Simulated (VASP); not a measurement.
# SiO2 (P3_221) in VASP: a series of runs

The runs below take SiO2 through single point, with r2SCAN.

Program: VASP 6.6.1. These are calculated values, not measurements. Logs are shortened: lines on timing, memory, paths and dates and some standing lists are left out, and cuts for length are marked.

### Step 1. The cell of the first run

Symmetry: P3_221, No. 154, trigonal system. Conventional cell: a = 5.018 Å, b = 5.018 Å, c = 5.524 Å, α = 90.00°, β = 90.00°, γ = 120.00°. Si (site symmetry 2) has 4 O at 1.61 to 1.62 Å within 2.1 Å. O (site symmetry 1) has 2 Si at 1.61 to 1.62 Å within 2.1 Å.

### Step 2. Single point, r2SCAN (strain +2.0%)

Contents of POSCAR:

```
SiO2
1.0
    5.0177051705      0.0000000000      0.0000000000
   -2.5088525852      4.3454601464      0.0000000000
    0.0000000000      0.0000000000      5.5235869130
Si O
3 6
Direct
    0.0000000000      0.4808081070      0.3333333333
    0.5191918930      0.5191918930      0.0000000000
    0.4808081070      0.0000000000      0.6666666667
    0.1691734149      0.7520081376      0.5313410772
    0.5828347227      0.8308265851      0.8646744105
    0.2479918624      0.4171652773      0.1980077438
    0.4171652773      0.2479918624      0.8019922562
    0.8308265851      0.5828347227      0.1353255895
    0.7520081376      0.1691734149      0.4686589228
```

Contents of INCAR.step1:

```
  PREC = Accurate
  ENCUT = 660
  ISMEAR = 0
  SIGMA = 0.01
  LREAL = F
  LASPH = T
  NELM = 120
  NBANDS = 34
  GGA = PE
  ALGO = Normal
  EDIFF = 1E-5
  LWAVE = T
  LCHARG = F
  GGA_COMPAT = F
```

Contents of INCAR.step2:

```
  PREC = Accurate
  ENCUT = 660
  EDIFF = 1E-6
  ISMEAR = 0
  SIGMA = 0.01
  LREAL = F
  LASPH = T
  NELM = 120
  ALGO = Normal
  ISIF = 2
  LWAVE = F
  LCHARG = F
  METAGGA = R2SCAN
  LMIXTAU = T
  NBANDS = 34
  ISTART = 1
  GGA_COMPAT = F
```

Contents of KPOINTS:

```
Automatic mesh
0
Gamma
  6 6 6
```

Potentials or basis: VASP PAW PBE potentials, release 64 (Si, O).

Started as:

```bash
$ cat potpaw_PBE.64/Si/POTCAR potpaw_PBE.64/O/POTCAR > POTCAR
$ cp INCAR.step1 INCAR
$ mpirun -np 1 vasp_std > vasp.out
$ cp INCAR.step2 INCAR
$ mpirun -np 1 vasp_std > vasp.out
```

OUTCAR:

```text
PREC = Accurate
   ENCUT = 660
   EDIFF = 1E-6
   ISMEAR = 0
   LREAL = F
   LASPH = T
   NELM = 120
   ISIF = 2
   METAGGA = R2SCAN
   ISTART = 1

 ion  position               nearest neighbor table
   1  0.000  0.481  0.333-   6 1.61   9 1.61   8 1.62   4 1.62   2 3.12   2 3.12   3 3.12   3 3.12

   2  0.519  0.519  0.000-   8 1.61   5 1.61   6 1.62   7 1.62   1 3.12   1 3.12   3 3.12   3 3.12

   3  0.481  0.000  0.667-   7 1.61   4 1.61   5 1.62   9 1.62   2 3.12   2 3.12   1 3.12   1 3.12

   4  0.169  0.752  0.531-   3 1.61   1 1.62
   5  0.583  0.831  0.865-   2 1.61   3 1.62
   6  0.248  0.417  0.198-   1 1.61   2 1.62
   7  0.417  0.248  0.802-   3 1.61   2 1.62
   8  0.831  0.583  0.135-   2 1.61   1 1.62
   9  0.752  0.169  0.469-   1 1.61   3 1.62

  LATTYP: Found a hexagonal cell.
 ALAT       =     5.0177051705
 C/A-ratio  =     1.1008193438

  Lattice vectors:

 A1 = (   5.0177051705,   0.0000000000,   0.0000000000)
 A2 = (  -2.5088525852,   4.3454601464,   0.0000000000)
 A3 = (   0.0000000000,   0.0000000000,   5.5235869130)

Analysis of symmetry for initial positions (statically):
=====================================================================
 Subroutine PRICEL returns:
 Original cell was already a primitive cell.

 Routine SETGRP: Setting up the symmetry group for a
 hexagonal supercell.

 Subroutine GETGRP returns: Found  6 space group operations
 (whereof  2 operations were pure point group operations)
 out of a pool of 24 trial point group operations.

The static configuration has the point symmetry C_2 .
 The point group associated with its full space group is D_3 .

Analysis of symmetry for dynamics (positions and initial velocities):
=====================================================================
 Subroutine PRICEL returns:
 Original cell was already a primitive cell.

 Routine SETGRP: Setting up the symmetry group for a
 hexagonal supercell.

 Subroutine GETGRP returns: Found  6 space group operations
 (whereof  2 operations were pure point group operations)
 out of a pool of 24 trial point group operations.

The dynamic configuration has the point symmetry C_2 .
 The point group associated with its full space group is D_3 .

[... 114 lines left out ...]
   EDIFFG = 0.1E-04   stopping-criterion for IOM
   NSW    =      0    number of steps for IOM
   IBRION =     -1    ionic relax: 0-MD 1-quasi-New 2-CG
   NFREE  =      0    steps in history (QN), initial steepest desc. (CG)
   ISIF   =      2    stress and relaxation
   ISYM   =      2    0-nonsym 1-usesym 2-fastsym
   POTIM  = 0.5000    time-step for ionic-motion
   TEBEG  =    0.0;   TEEND  =   0.0 temperature during run
   PSTRESS=    0.0 pullay stress
   NELECT =      48.0000    total number of electrons
   NUPDOWN=      -1.0000    fix difference up-down
   EMIN   =  10.00;   EMAX   =-10.00  energy-range for DOS
   EFERMI =   0.00;   METHOD = LEGACY
   ISMEAR =     0;   SIGMA  =   0.01  broadening in eV -4-tet -1-fermi 0-gaus
   EFERMI_NEDOS =   21; number of points for ismear=-14 and -15
   IALGO  =     38    algorithm
   IMIX   =      4    mixing-type and parameters
     AMIX     =   0.40;   BMIX     =  1.00
     AMIX_MAG =   1.60;   BMIX_MAG =  1.00
  volume/ion in A,a.u.               =      13.38        90.31
  Fermi-wavevector in a.u.,A,eV,Ry     =   1.204762  2.276670 19.748192  1.451451
  Thomas-Fermi vector in A             =   2.340478
   LORBIT       =      0    0 simple, 1 ext, 2 COOP (PROOUT), +10 PAW based schemes
   METAGGA = R2SCAN    functional components
   LHFCALC =     F    Hartree Fock is set to
   AEXX    =    0.0000 exact exchange contribution
   IVDW    =     0    specifies the selected vdW correction
   LEPSILON=     F    determine dielectric tensor
   LRPA    =     F    only Hartree local field effects (RPA)
 non-spin polarized calculation
 Gauss-broadening in eV      SIGMA  =   0.01
  energy-cutoff  :      660.00
  volume of cell :      120.44
 maximum number of plane-waves:      4667
   NGX = 21   NGY = 21   NGZ = 23

 number of electron      47.9999989 magnetization

 Free energy of the ion-electron system (eV)
  ---------------------------------------------------
  ext. energy  EPLUGINS =         0.00000000
  ---------------------------------------------------
  free energy    TOTEN  =       -89.44919545 eV

  energy without entropy =      -89.44919545  energy(sigma->0) =      -89.44919545

 E-fermi :   0.2312     XC(G=0):  -9.3451

 val. band max:        0.1685356609   @ k =   0.5000  -0.0000   0.0000
 cond. band min:       6.5619286329   @ k =   0.0000   0.0000   0.0000
 fundamental gap:      6.3933929720
 Fermi energy:         0.2312352050

 k-point     1 :       0.0000    0.0000    0.0000
  band No.  band energies     occupation
      1     -20.1574      2.00000
      2     -18.7163      2.00000
      3     -18.7163      2.00000
      4     -18.1355      2.00000
      5     -18.0718      2.00000
      6     -18.0718      2.00000
[... 877 lines left out ...]
     33      13.0167      0.00000
     34      13.3993      0.00000

 [... further k-points ...]

------------------------ aborting loop because EDIFF is reached ----------------------------------------

  FORCE on cell =-STRESS in cart. coord.  units (eV):
  Direction    XX          YY          ZZ          XY          YZ          ZX
  --------------------------------------------------------------------------------------
  -------------------------------------------------------------------------------------
  Total       -1.4366263     -1.4366263     -1.6834500     -0.0000000      0.0000000      0.0000000
  in kB      -19.1113905    -19.1113905    -22.3948785     -0.0000000      0.0000000      0.0000000
  external PRESSURE =     -20.2058865 kB  Pullay stress =       0.0000000 kB

 VOLUME and BASIS-vectors are now :
 -----------------------------------------------------------------------------
  energy-cutoff  :      660.00
  volume of cell :      120.44
      direct lattice vectors                 reciprocal lattice vectors
     5.017705171  0.000000000  0.000000000     0.199294292  0.115062613  0.000000000
    -2.508852585  4.345460146  0.000000000     0.000000000  0.230125226  0.000000000
     0.000000000  0.000000000  5.523586913     0.000000000  0.000000000  0.181041779

 POSITION                                       TOTAL-FORCE (eV/Angst)
 -----------------------------------------------------------------------------------
     -1.20628      2.08933      1.84120         0.007868     -0.013627      0.000000
      1.30258      2.25613      0.00000         0.007868      0.013627      0.000000
      2.41255      0.00000      3.68239        -0.015735      0.000000     -0.000000
     -1.03782      3.26782      2.93491         0.014609     -0.005807     -0.002283
      0.84007      3.61032      4.77610        -0.012334     -0.009748     -0.002283
      0.19774      1.81278      1.09371        -0.002275      0.015555     -0.002283
      1.47104      1.07764      4.42987         0.014609      0.005807      0.002283
      2.70660      2.53269      0.74748        -0.002275     -0.015555      0.002283
      3.34892      0.73514      2.58868        -0.012334      0.009748      0.002283
 -----------------------------------------------------------------------------------
    total drift:                                0.000000      0.000001      0.000000

  FREE ENERGIE OF THE ION-ELECTRON SYSTEM (eV)
  ---------------------------------------------------
  free  energy   TOTEN  =       -89.4491954480 eV

  energy  without entropy=      -89.4491954480  energy(sigma->0) =      -89.44919545
```

It took 15 min on 1 thread of Oxide Virtual Turin-like, shared host; peak memory 0.35 GiB.

Results:

```yaml
Free_energy: -89.4492 eV
Pressure: -2.0 GPa
Largest_force: 0.016 eV/Å
Band_gap_on_the_k_mesh: 6.39 eV (least direct gap 6.76 eV)
```

Forces on the atoms (eV/Å):
```
Si   0.008 -0.014  0.000
Si   0.008  0.014  0.000
Si  -0.016  0.000  0.000
O    0.015 -0.006 -0.002
O   -0.012 -0.010 -0.002
O   -0.002  0.016 -0.002
O    0.015  0.006  0.002
O   -0.002 -0.016  0.002
O   -0.012  0.010  0.002
```

Stress tensor (GPa, compression positive):
```
-1.91  0.00  0.00
 0.00 -1.91  0.00
 0.00  0.00 -2.24
```

Caveat: the cell differs from its parent crystal (strain +2.0%); the PAW data sets were made with another functional, which shifts forces and pressure a little.

### Step 3. Single point, r2SCAN (strain +3.0%)

Contents of POSCAR:

```
SiO2
1.0
    5.0668983585      0.0000000000      0.0000000000
   -2.5334491792      4.3880626968      0.0000000000
    0.0000000000      0.0000000000      5.5777397258
Si O
3 6
Direct
    0.0000000000      0.4905826532      0.3333333333
    0.5094173468      0.5094173468      0.0000000000
    0.4905826532      0.0000000000      0.6666666667
    0.1901325351      0.7711598222      0.5154606959
    0.5810272871      0.8098674649      0.8487940293
    0.2288401778      0.4189727129      0.1821273626
    0.4189727129      0.2288401778      0.8178726374
    0.8098674649      0.5810272871      0.1512059707
    0.7711598222      0.1901325351      0.4845393041
```

Contents of INCAR.step1:

```
ALGO = Normal ; EDIFF = 1E-5
ENCUT = 660 ; GGA = PE
GGA_COMPAT = F ; ISMEAR = 0
LASPH = T ; LCHARG = F
LREAL = F ; LWAVE = T
NBANDS = 34 ; NELM = 120
PREC = Accurate ; SIGMA = 0.01
```

Contents of INCAR.step2:

```
ALGO = Normal ; EDIFF = 1E-6
ENCUT = 660 ; GGA_COMPAT = F
ISIF = 2 ; ISMEAR = 0
ISTART = 1 ; LASPH = T
LCHARG = T ; LELF = T
LMIXTAU = T ; LREAL = F
LVHAR = T ; LWAVE = F
METAGGA = R2SCAN ; NBANDS = 34
NELM = 120 ; PREC = Accurate
SIGMA = 0.01
```

Contents of KPOINTS:

```
k-points
0
Gamma
  6 6 6
```

Potentials or basis: VASP PAW PBE potentials, release 64 (Si, O).

Started as:

```bash
$ cat potpaw_PBE.64/Si/POTCAR potpaw_PBE.64/O/POTCAR > POTCAR
$ cp INCAR.step1 INCAR
$ mpirun -np 1 vasp_std > vasp.out
$ cp INCAR.step2 INCAR
$ mpirun -np 1 vasp_std > vasp.out
```

It took 15 min on 1 thread of Oxide Virtual Turin-like, shared host; peak memory 0.36 GiB.

Results (log left out):

- Free energy: -89.4063 eV
- Pressure: -2.7 GPa
- Largest force: 0.012 eV/Å
- Band gap on the k mesh: 6.26 eV (least direct gap 6.50 eV)

Forces on the atoms (eV/Å):
```
Si   0.001 -0.002  0.000
Si   0.001  0.002  0.000
Si  -0.002  0.000  0.000
O    0.011 -0.005  0.002
O   -0.010 -0.007  0.002
O   -0.001  0.012  0.002
O    0.011  0.005 -0.002
O   -0.001 -0.012 -0.002
O   -0.010  0.007 -0.002
```

Stress tensor (GPa, compression positive):
```
-2.49  0.00  0.00
 0.00 -2.49  0.00
 0.00  0.00 -2.99
```

Levels at points of the mesh, in eV from the valence-band top:
| k point | band 20 | band 21 | band 22 | band 23 | band 24 | band 25 | band 26 | band 27 | band 28 | band 29 |
| --- | --- | --- | --- | --- | --- | --- | --- | --- | --- | --- |
| (0.00, 0.00, 0.00) | -0.97 | -0.97 | -0.42 | -0.42 | -0.24 | 6.26 | 9.72 | 9.72 | 9.99 | 9.99 |
| (0.50, 0.00, 0.00) | -1.17 | -1.13 | -0.98 | -0.33 | 0.00 | 8.41 | 9.23 | 10.33 | 10.49 | 10.59 |
| (0.00, 0.00, 0.50) | -1.81 | -1.11 | -0.26 | -0.02 | -0.02 | 8.13 | 8.13 | 9.27 | 10.55 | 10.55 |
| (0.50, 0.00, 0.50) | -1.31 | -0.91 | -0.72 | -0.70 | -0.30 | 9.41 | 9.82 | 9.90 | 10.11 | 10.43 |

Caveat: the cell differs from its parent crystal (strain +3.0%); the PAW data sets were made with another functional, which shifts forces and pressure a little. A k mesh can miss the band edges.
